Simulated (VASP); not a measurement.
A run of VASP 6.6.1 is set up as follows.

The input INCAR:

```
ALGO = Normal
EDIFF = 1E-7
EDIFFG = -0.05
ENCUT = 500
GGA = PS
GGA_COMPAT = False
IBRION = 2
ISIF = 3
ISMEAR = 0
LASPH = True
LCHARG = False
LREAL = False
LWAVE = False
NELM = 120
NELMIN = 4
NSW = 80
PREC = Accurate
PSTRESS = 258.0
SIGMA = 0.1
```

KPOINTS

```
k-points
0
Gamma
  6 6 4
```

POSCAR

```
SnSe2
1.0
    3.8110000000      0.0000000000      0.0000000000
   -1.9055000000      3.3004228138      0.0000000000
    0.0000000000      0.0000000000      6.1360000000
Sn Se
1 2
Direct
    0.0000000000      0.0000000000      0.0000000000
    0.3333333333      0.6666666667      0.2490000000
    0.6666666667      0.3333333333      0.7510000000
```

Potentials or basis: VASP PAW PBE potentials, release 64 (Sn_d, Se).

The run is started by

```sh
$ cat potpaw_PBE.64/Sn_d/POTCAR potpaw_PBE.64/Se/POTCAR > POTCAR
$ mpirun -np 1 vasp_std > vasp.out
```

(1) What does it give for the relaxed volume?

(2) What does it give for the space group after relaxing (to 0.1 Å)?

Answers

(1) 19.00 Å³/atom.

(2) P-3m1 (No. 164).

Caveat: the cell is relaxed towards a set pressure, so the run minimises the enthalpy, not the energy; the volume moved by over 15 % at a fixed basis, so the end points are rough; the PAW data sets were made with another functional, which shifts forces and pressure a little.

The PBEsol cell relaxation behind this (3 atoms in its input) took 4.2 min on one MPI rank of Intel Xeon 8481C. The host was shared with other jobs.
